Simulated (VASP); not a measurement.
Input of a VASP 6.6.1 run:

The input INCAR:

```
SYSTEM = Zr2N
PREC     = Accurate       ! precision mode
ENCUT    = 520            ! plane-wave cutoff, eV
EDIFF    = 1E-6           ! SCF threshold, eV
ISMEAR   = 0              ! smearing method
SIGMA    = 0.1            ! smearing width, eV
LREAL    = .FALSE.        ! projectors in reciprocal space
LASPH    = .TRUE.         ! aspherical terms in the spheres
NELM     = 120            ! most SCF steps
ALGO     = Normal         ! electronic algorithm
ISIF     = 2              ! what is computed and relaxed
LWAVE    = .FALSE.        ! write WAVECAR
LCHARG   = .FALSE.        ! write CHGCAR
LDIPOL   = .TRUE.       
IDIPOL   = 3            
DIPOL    = 0.5 0.5 0.389
GGA      = PE             ! functional
IVDW     = 12             ! dispersion correction
NBANDS   = 38             ! bands
GGA_COMPAT= .FALSE.      
NELMDL   = -8
```

The input KPOINTS:

```
Automatic mesh
0
G
  12 12 1
  0 0 0
```

Contents of POSCAR:

```
Zr2N
1.0
    3.2174033418      0.0000000000      0.0000000000
   -1.6087016709      2.7863530283      0.0000000000
    0.0000000000      0.0000000000     22.4910054321
Zr N
4 2
Direct
    0.3333333333      0.6666666667      0.3110355710
    0.6666666667      0.3333333333      0.2000799837
    1.1666666667      0.3333333333      0.5776089233
    0.8333333333      0.6666666667      0.4666533361
    0.0000000000      0.0000000000      0.2555577773
    1.5000000000      1.0000000000      0.5221311297
```

Potentials or basis: VASP PAW PBE potentials, release 64 (Zr_sv, N).

Command:

```bash
$ cat potpaw_PBE.64/Zr_sv/POTCAR potpaw_PBE.64/N/POTCAR > POTCAR
$ mpirun -np 1 vasp_std > vasp.out
```

**Question.** What does it give for the band gap on the k mesh?

**Answer.** Zero (bands 29 and 30 overlap by 0.50 eV).

**Question.** Predict the largest force.

**Answer.** 1.391 eV/Å.

Forces on the atoms (eV/Å):
```
Zr   0.000 -0.018  1.391
Zr   0.000  0.043 -0.112
Zr   0.000  0.043  0.112
Zr   0.000 -0.018 -1.391
N    0.000 -0.024  0.083
N    0.000 -0.024 -0.083
```

Time and hardware: the PBE+D3(BJ) single point behind this (6 atoms in its input) took 20 min of wall time on one MPI rank of virtual AMD Turin. The host was shared, so the time is rough.
